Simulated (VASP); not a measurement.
Wanted: the native input for a VASP 6.6.1 run.

* Task: single point
* Functional: PBE
* Potentials or basis: VASP PAW PBE potentials, release 64 (V_sv, Te, Mo_sv)
* Cutoff: 520 eV
* k mesh: 6 × 6 × 1
* Occupations: gaussian, width 0.1 eV
* Spin: collinear spin, ferrimagnetic start
* Starting moments: [0.96, -0.96, -0.96, 0.0, 0.0, 0.0, 0.0, 0.0, 0.0, 0.0, 0.0, 0.0] μB
* Dipole correction: no
* Further INCAR settings: ALGO = Normal; EDIFF = 1e-06; NBANDS = 66

The structure of V3Te8Mo lies in POSCAR:

```
V3Te8Mo
1.0
    3.5842021000      0.0000000000      0.0000000000
   -1.7921010000      3.1040100000      0.0000000000
    0.0000000000      0.0000000000     29.9584385000
V Te Mo
3 8 1
Direct
    0.0000000000      0.0000000000      0.7482140000
    0.0000000000      0.0000000000      0.2516650000
    0.0000000000      0.0000000000      0.5001190000
    0.6666667000      0.3333333000      0.1936190000
    0.6666667000      0.3333333000      0.4420420000
    0.6666667000      0.3333333000      0.6902280000
    0.6666667000      0.3333333000      0.9391430000
    0.3333333000      0.6666667000      0.0608620000
    0.3333333000      0.6666667000      0.3096970000
    0.3333333000      0.6666667000      0.5581260000
    0.3333333000      0.6666667000      0.8062820000
    0.0000000000      0.0000000000      0.0000030000
```

These files were run (other wordings do the same):

INCAR

```
SYSTEM = V3Te8Mo
PREC     = Accurate       ! precision mode
ENCUT    = 520            ! plane-wave cutoff, eV
EDIFF    = 1E-6           ! SCF threshold, eV
ISMEAR   = 0              ! smearing method
SIGMA    = 0.1            ! smearing width, eV
LREAL    = .FALSE.        ! projectors in reciprocal space
LASPH    = .TRUE.         ! aspherical terms in the spheres
NELM     = 150            ! most SCF steps
ALGO     = Normal         ! electronic algorithm
ISIF     = 2              ! what is computed and relaxed
LWAVE    = .FALSE.        ! write WAVECAR
LCHARG   = .FALSE.        ! write CHGCAR
ISPIN    = 2              ! spin polarisation
MAGMOM   = 0.96 -0.96 -0.96 0 0 0 0 0 0 0 0 0 ! initial moments
LORBIT   = 11             ! projections on sites
LMAXMIX  = 4              ! l up to which the mixer works
GGA      = PE             ! functional
NBANDS   = 66             ! bands
```

KPOINTS

```
regular mesh
0
G
  6 6 1
  0 0 0
```

Potentials or basis: VASP PAW PBE potentials, release 64 (V_sv, Te, Mo_sv).

Run with:

```console
$ cat potpaw_PBE.64/V_sv/POTCAR potpaw_PBE.64/Te/POTCAR potpaw_PBE.64/Mo_sv/POTCAR > POTCAR
$ mpirun -np 1 vasp_std > vasp.out
```

Results of the run:

```yaml
Pressure: -0.2 GPa
Largest_force: 0.056 eV/Å
Net_moment: -0.61 μB per cell
Site_moments: V +0.69, -0.70, -0.67; Te +0.05, -0.05, +0.00, -0.00 (each value once); Mo -0.00 μB
Valence_electrons_inside_the_program's_atomic_spheres: V 11.43; Te 3.41, 3.40, 3.39 (each value once); Mo 12.29
```

Caveat: this functional lacks dispersion, which binds layers or chains, so the pressure and a relaxed spacing across them are unreliable.

Run time: 9.9 min on 1 thread of AMD EPYC 9R45 96-Core Processor (Zen 5) (shared host), peak memory 0.65 GiB.
